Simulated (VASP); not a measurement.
# PtSe2 in VASP: notebook, part 2 of 2

VASP 6.6.1. Earlier steps stand in the parts before.

### 4 Single point, PBE+D3(BJ)

File INCAR:

```
PREC = Accurate
ENCUT = 400
EDIFF = 1E-6
ISMEAR = 0
SIGMA = 0.1
LREAL = F
LASPH = T
NELM = 120
ALGO = Normal
ISIF = 2
LWAVE = F
LCHARG = F
LDIPOL = T
IDIPOL = 3
DIPOL = 0.5 0.5 0.500
GGA = PE
IVDW = 12
NBANDS = 18
GGA_COMPAT = F
NELMDL = -8
```

File KPOINTS:

```
regular mesh
0
Gamma
  15 15 1
```

File POSCAR:

```
PtSe2
1.0
    3.4230000000      0.0000000000      0.0000000000
   -1.7115000000      2.9644049572      0.0000000000
    0.0000000000      0.0000000000     32.0000000000
Pt Se
1 2
Direct
    0.0000000000      0.0000000000      0.5000000000
    0.3333333333      0.6666666667      0.5495468750
    0.3333333333      0.6666666667      0.4504531250
```

Potentials or basis: VASP PAW PBE potentials, release 64 (Pt, Se).

The run is started by

```sh
> cat potpaw_PBE.64/Pt/POTCAR potpaw_PBE.64/Se/POTCAR > POTCAR
> mpirun -np 1 vasp_std > vasp.out
```

OUTCAR:

```text
PREC = Accurate
   ENCUT = 400
   EDIFF = 1E-6
   ISMEAR = 0
   LREAL = F
   LASPH = T
   NELM = 120
   ISIF = 2
   GGA = PE
   IVDW = 12
   NELMDL = -8
 IVDW          = 12

 ion  position               nearest neighbor table
   1  0.000  0.000  0.500-   2 2.53   3 2.53   2 2.53   3 2.53   2 2.53   3 2.53
   2  0.333  0.667  0.550-   1 2.53   1 2.53   1 2.53
   3  0.333  0.667  0.450-   1 2.53   1 2.53   1 2.53

  LATTYP: Found a hexagonal cell.
 ALAT       =     3.4230000000
 C/A-ratio  =     9.3485246859

  Lattice vectors:

 A1 = (   3.4230000000,   0.0000000000,   0.0000000000)
 A2 = (  -1.7115000000,   2.9644049572,   0.0000000000)
 A3 = (   0.0000000000,   0.0000000000,  32.0000000000)

Analysis of symmetry for initial positions (statically):
=====================================================================
 Subroutine PRICEL returns:
 Original cell was already a primitive cell.

 Routine SETGRP: Setting up the symmetry group for a
 hexagonal supercell.

 Subroutine GETGRP returns: Found 12 space group operations
 (whereof 12 operations were pure point group operations)
 out of a pool of 24 trial point group operations.

The static configuration has the point symmetry D_3h.

Analysis of symmetry for dynamics (positions and initial velocities):
=====================================================================
 Subroutine PRICEL returns:
 Original cell was already a primitive cell.

 Routine SETGRP: Setting up the symmetry group for a
 hexagonal supercell.

 Subroutine GETGRP returns: Found 12 space group operations
 (whereof 12 operations were pure point group operations)
 out of a pool of 24 trial point group operations.

The dynamic configuration has the point symmetry D_3h.

 Subroutine INISYM returns: Found 12 space group operations
 (whereof 12 operations are pure point group operations),
 and found     1 'primitive' translations

----------------------------------------------------------------------------------------

                                     Primitive cell

  volume of cell :     324.7091

  direct lattice vectors                    reciprocal lattice vectors
     3.423000000  0.000000000  0.000000000     0.292141396  0.168667914  0.000000000
    -1.711500000  2.964404957  0.000000000     0.000000000  0.337335828  0.000000000
     0.000000000  0.000000000 32.000000000     0.000000000  0.000000000  0.031250000

  length of vectors
     3.423000000  3.423000000 32.000000000     0.337335828  0.337335828  0.031250000

  position of ions in fractional coordinates (direct lattice)
     0.000000000  0.000000000  0.500000000
     0.333333333  0.666666667  0.549546875
     0.333333333  0.666666667  0.450453125

  ion indices of the primitive-cell ions
   primitive index   ion index
                 1           1
                 2           2
                 3           3

----------------------------------------------------------------------------------------

 KPOINTS: regular mesh

Automatic generation of k-mesh.
[... 25 lines left out ...]
  0.133333  0.000000  0.000000      6.000000
  0.200000  0.000000  0.000000      6.000000
  0.266667  0.000000  0.000000      6.000000
  0.333333  0.000000  0.000000      6.000000
[... 16 lines left out ...]
  0.333333  0.200000  0.000000     12.000000
  0.400000  0.200000  0.000000      6.000000
 [... further k-points ...]
   k-points           NKPTS =     27   k-points in BZ     NKDIM =     27   number of bands    NBANDS=     18
   number of dos      NEDOS =    301   number of ions     NIONS =      3
   total plane-waves  NPLWV = 120960
   dimension x,y,z NGX =    24 NGY =   24 NGZ =  210
   dimension x,y,z NGXF=    48 NGYF=   48 NGZF=  420
   ions per type =               1   2
   NGX,Y,Z   is equivalent  to a cutoff of  11.66, 11.66, 10.91 a.u.
   NGXF,Y,Z  is equivalent  to a cutoff of  23.31, 23.31, 21.82 a.u.
 SYSTEM =  unknown system
   PREC   = accura    normal or accurate (medium, high low for compatibility)
   ISTART =      0    job   : 0-new  1-cont  2-samecut
   ICHARG =      2    charge: 1-file 2-atom 10-const
   ISPIN  =      1    spin polarized calculation?
   LNONCOLLINEAR =      F non collinear calculations
   LSORBIT =      F    spin-orbit coupling
   LASPH  =      T    aspherical Exc in radial PAW
   ENCUT  =  400.0 eV  29.40 Ry    5.42 a.u.   5.58  5.58 52.18*2*pi/ulx,y,z
   NELM   =    120;   NELMIN=  2; NELMDL= -8     # of ELM steps
   EDIFF  = 0.1E-05   stopping-criterion for ELM
   LREAL  =      F    real-space projection
   EDIFFG = 0.1E-04   stopping-criterion for IOM
   NSW    =      0    number of steps for IOM
   IBRION =     -1    ionic relax: 0-MD 1-quasi-New 2-CG
   NFREE  =      0    steps in history (QN), initial steepest desc. (CG)
   ISIF   =      2    stress and relaxation
   ISYM   =      2    0-nonsym 1-usesym 2-fastsym
   POTIM  = 0.5000    time-step for ionic-motion
   TEBEG  =    0.0;   TEEND  =   0.0 temperature during run
   PSTRESS=    0.0 pullay stress
   NELECT =      22.0000    total number of electrons
   NUPDOWN=      -1.0000    fix difference up-down
   EMIN   =  10.00;   EMAX   =-10.00  energy-range for DOS
   EFERMI =   0.00;   METHOD = LEGACY
   ISMEAR =     0;   SIGMA  =   0.10  broadening in eV -4-tet -1-fermi 0-gaus
   EFERMI_NEDOS =   21; number of points for ismear=-14 and -15
   IALGO  =     38    algorithm
   IMIX   =      4    mixing-type and parameters
     AMIX     =   0.40;   BMIX     =  1.00
     AMIX_MAG =   1.60;   BMIX_MAG =  1.00
  volume/ion in A,a.u.               =     108.24       730.41
  Fermi-wavevector in a.u.,A,eV,Ry     =   0.667397  1.261197  6.060290  0.445419
  Thomas-Fermi vector in A             =   1.741991
   LORBIT       =      0    0 simple, 1 ext, 2 COOP (PROOUT), +10 PAW based schemes
   GGA     = PE    functional components
   LHFCALC =     F    Hartree Fock is set to
   AEXX    =    0.0000 exact exchange contribution
   IVDW    =    12    specifies the selected vdW correction
   LEPSILON=     F    determine dielectric tensor
   LRPA    =     F    only Hartree local field effects (RPA)
 non-spin polarized calculation
 Gauss-broadening in eV      SIGMA  =   0.10
  energy-cutoff  :      400.00
  volume of cell :      324.71
 maximum number of plane-waves:      5969
 NGX is ok and might be reduce to    24
   NGX = 11   NGY = 11   NGZ =105

 dipolmoment           0.000000      0.000000      0.000000 electrons x Angstroem

 number of electron      21.9999997 magnetization

 dipolmoment           0.000000      0.000000     -0.000000 electrons x Angstroem

 Free energy of the ion-electron system (eV)
  ---------------------------------------------------
  ext. energy  EPLUGINS =         0.00000000
  ---------------------------------------------------
  free energy    TOTEN  =       -12.78174203 eV

  energy without entropy =      -12.77394952  energy(sigma->0) =      -12.77784578

 E-fermi :  -2.6319     XC(G=0):  -2.4168

 val. band max:       -2.6418885990   @ k =   0.2667   0.0000   0.0000
 cond. band min:      -2.5356192590   @ k =   0.3333   0.3333   0.0000
 fundamental gap:      0.1062693400
 Fermi energy:        -2.6319484767

 k-point     1 :       0.0000    0.0000    0.0000
  band No.  band energies     occupation
      1     -17.9396      2.00000
      2     -16.6300      2.00000
      3      -9.4500      2.00000
      4      -7.3331      2.00000
      5      -7.3331      2.00000
      6      -6.8962      2.00000
[... 481 lines left out ...]
      5      -7.9311      2.00000
      6      -7.2049      2.00000
[... 10 lines left out ...]
     17       5.0070      0.00000
     18       5.8394      0.00000

 [... further k-points ...]

------------------------ aborting loop because EDIFF is reached ----------------------------------------

 vacuum level on the upper side and lower side of the slab       (xc-potential included)        -0.089        -0.089

 Edisp (eV)   -1.00047

 E8    (eV) :    -0.4566

  FORCE on cell =-STRESS in cart. coord.  units (eV):
  Direction    XX          YY          ZZ          XY          YZ          ZX
  --------------------------------------------------------------------------------------
  -------------------------------------------------------------------------------------
  Total       2.03292     2.03292     0.34708     0.00000    -0.00000     0.00000
  in kB      10.03082    10.03082     1.71254     0.00000    -0.00000     0.00000
  external pressure =        7.26 kB  Pullay stress =        0.00 kB

 VOLUME and BASIS-vectors are now :
 -----------------------------------------------------------------------------
  energy-cutoff  :      400.00
  volume of cell :      324.71
      direct lattice vectors                 reciprocal lattice vectors
     3.423000000  0.000000000  0.000000000     0.292141396  0.168667914  0.000000000
    -1.711500000  2.964404957  0.000000000     0.000000000  0.337335828  0.000000000
     0.000000000  0.000000000 32.000000000     0.000000000  0.000000000  0.031250000

 POSITION                                       TOTAL-FORCE (eV/Angst)
 -----------------------------------------------------------------------------------
      0.00000      0.00000     16.00000        -0.000000     -0.000000      0.000000
     -0.00000      1.97627     17.58550         0.000000     -0.000000      0.118488
     -0.00000      1.97627     14.41450         0.000000      0.000000     -0.118488
 -----------------------------------------------------------------------------------
    total drift:                                0.000000     -0.000000     -0.000000

  FREE ENERGIE OF THE ION-ELECTRON SYSTEM (eV)
  ---------------------------------------------------
  free  energy   TOTEN  =       -13.7822155763 eV

  energy  without entropy=      -13.7744230612  energy(sigma->0) =      -13.77831932

 vacuum level on the upper side and lower side of the slab         2.034         2.034
```

OSZICAR:

```text
N       E                     dE             d eps       ncg     rms          rms(c)
DAV:   1     0.160448482947E+03    0.16045E+03   -0.61230E+03   980   0.703E+02
DAV:   2     0.353147117110E+01   -0.15692E+03   -0.14691E+03  1580   0.145E+02
[... 16 lines left out ...]
DAV:  19    -0.127817163413E+02   -0.55576E-05   -0.42998E-07  1052   0.454E-03    0.329E-03
DAV:  20    -0.127817319334E+02   -0.15592E-04   -0.90420E-07   918   0.464E-03    0.112E-03
DAV:  21    -0.127817361847E+02   -0.42513E-05   -0.23816E-07  1038   0.192E-03    0.549E-04
DAV:  22    -0.127817398284E+02   -0.36437E-05   -0.79758E-08  1006   0.861E-04    0.465E-04
DAV:  23    -0.127817413930E+02   -0.15646E-05   -0.30810E-08  1034   0.424E-04    0.123E-04
DAV:  24    -0.127817420346E+02   -0.64154E-06   -0.98029E-09   984   0.320E-04
   1 F= -.13782216E+02 E0= -.13778319E+02  d E =-.779252E-02
```

Run time: 3.2 min. Hardware: 1 thread of Intel Xeon 8481C, shared host; peak memory 0.39 GiB.

What came out:

| Item | Value |
| --- | --- |
| Free energy | -13.7822 eV |
| Largest force | 0.118 eV/Å |
| Band gap on the k mesh | zero (bands 11 and 12 overlap by 1.16 eV) |
| Dispersion energy per atom | -0.333 eV |

Forces in eV/Å, atoms in the order of the input:
```
Pt   0.000  0.000  0.000
Se   0.000  0.000  0.118
Se   0.000  0.000 -0.118
```

Caveat: spin-orbit coupling is left out, which moves the levels of the heavy elements.

### 5 Single point, PBE+D3(BJ)

This run uses another cell than the first one.

File INCAR:

```
ALGO = Normal ; DIPOL = 0.5 0.5 0.500
EDIFF = 1E-6 ; ENCUT = 400
GGA = PE ; GGA_COMPAT = F
IDIPOL = 3 ; ISIF = 2
ISMEAR = 0 ; IVDW = 12
LASPH = T ; LCHARG = F
LDIPOL = T ; LREAL = F
LWAVE = F ; NBANDS = 18
NELM = 120 ; NELMDL = -8
PREC = Accurate ; SIGMA = 0.1
```

File KPOINTS:

```
k-points
0
Gamma
  15 15 1
```

File POSCAR:

```
PtSe2
1.0
    3.4710000000      0.0000000000      0.0000000000
   -1.7355000000      3.0059741765      0.0000000000
    0.0000000000      0.0000000000     32.0000000000
Pt Se
1 2
Direct
    0.0000000000      0.0000000000      0.5000000000
    0.3333333333      0.6666666667      0.5471093750
    0.3333333333      0.6666666667      0.4528906250
```

The run is started by

```sh
> cat potpaw_PBE.64/Pt/POTCAR potpaw_PBE.64/Se/POTCAR > POTCAR
> mpirun -np 1 vasp_std > vasp.out
```

Run time: 2.7 min. Hardware: 1 thread of Intel Xeon 8481C, shared host; peak memory 0.41 GiB.

The run converged. Its results:

| Property | Result |
| --- | --- |
| Free energy | -13.7865 eV |
| Largest force | 0.704 eV/Å |
| Band gap on the k mesh | zero (bands 11 and 12 overlap by 1.07 eV) |
| Dispersion energy per atom | -0.329 eV |

Forces on the atoms (eV/Å):
```
Pt   0.000  0.000  0.000
Se   0.000  0.000  0.704
Se   0.000  0.000 -0.704
```

Levels at points of the mesh, in eV from the Fermi level:
```
           k point  band 8  band 9  band 10  band 11  band 12  band 13  band 14  band 15
(0.00, 0.00, 0.00)   -2.89   -2.08     0.78     0.78     1.03     1.03     3.05     4.24
```

Caveat: spin-orbit coupling is left out, which moves the levels of the heavy elements.

### 6 Single point, PBE+D3(BJ)

File INCAR:

```
SYSTEM = PtSe2
PREC = Accurate
ENCUT = 400
EDIFF = 1E-6
ISMEAR = 0
SIGMA = 0.1
LREAL = .False.
LASPH = .True.
NELM = 120
ALGO = Normal
ISIF = 2
LWAVE = .False.
LCHARG = .True.
LDIPOL = .True.
IDIPOL = 3
DIPOL = 0.5 0.5 0.500
GGA = PE
IVDW = 12
LELF = .True.
LVHAR = .True.
LVACPOTAV = .True.
NBANDS = 18
GGA_COMPAT = .False.
NELMDL = -8
```

File KPOINTS:

```
regular mesh
0
Gamma
  15 15 1
  0 0 0
```

File POSCAR:

```
PtSe2
1.0
    3.4230000000      0.0000000000      0.0000000000
   -1.7115000000      2.9644049572      0.0000000000
    0.0000000000      0.0000000000     32.0000000000
Pt Se
1 2
Direct
    0.0000000000      0.0000000000      0.5000000000
    0.3333333333      0.6666666667      0.5454687500
    0.3333333333      0.6666666667      0.4545312500
```

Potentials or basis: VASP PAW PBE potentials, release 64 (Pt, Se).

The run is started by

```sh
> cat potpaw_PBE.64/Pt/POTCAR potpaw_PBE.64/Se/POTCAR > POTCAR
> mpirun -np 1 vasp_std > vasp.out
```

It took 2.7 min on 1 thread of Intel Xeon 8481C, shared host; peak memory 0.4 GiB.

Results (log left out):

* Free energy: -13.5296 eV
* Largest force: 1.935 eV/Å
* Band gap on the k mesh: zero (bands 11 and 12 overlap by 1.16 eV)
* Dispersion energy per atom: -0.343 eV

Forces in eV/Å, atoms in the order of the input:
```
Pt   0.000  0.000  0.000
Se   0.000  0.000  1.935
Se   0.000  0.000 -1.935
```

Levels at points of the mesh, in eV from the Fermi level:
```
           k point  band 7  band 8  band 9  band 10  band 11  band 12  band 13  band 14  band 15  band 16
(0.00, 0.00, 0.00)   -5.01   -3.01   -2.14     0.78     0.78     1.10     1.10     3.08     4.14     4.20
```

Caveat: spin-orbit coupling is left out, which moves the levels of the heavy elements.

### 7 Overview

| cell | gap on the mesh (eV) | largest force (eV/Å) |
| --- | --- | --- |
| a = 3.423, b = 3.423, c = 32.000 Å, angles 90.0, 90.0, 120.0°, 3 atoms, atomic positions A | none | 0.76 |
| a = 3.661, b = 3.661, c = 32.000 Å, angles 90.0, 90.0, 120.0°, 3 atoms, atomic positions A | none | 0.81 |
| a = 3.423, b = 3.423, c = 32.000 Å, angles 90.0, 90.0, 120.0°, 3 atoms, atomic positions B | none | 0.12 |
| a = 3.471, b = 3.471, c = 32.000 Å, angles 90.0, 90.0, 120.0°, 3 atoms, atomic positions C | none | 0.70 |
| a = 3.423, b = 3.423, c = 32.000 Å, angles 90.0, 90.0, 120.0°, 3 atoms, atomic positions D | none | 1.93 |

Alike in all rows: task single point; level PBE+D3(BJ); potentials or basis VASP PAW PBE potentials, release 64 (Pt, Se); no spin polarisation; k mesh 15 × 15 × 1; cutoff (eV) 400; smearing gaussian 0.1 eV.

Caveats: spin-orbit coupling is left out, which moves the levels of the heavy elements.

Total energies depend on the potentials used, so only differences within one code and one set of settings carry meaning.

The gap in the log of VASP goes by the Fermi energy; the results here count the filled bands.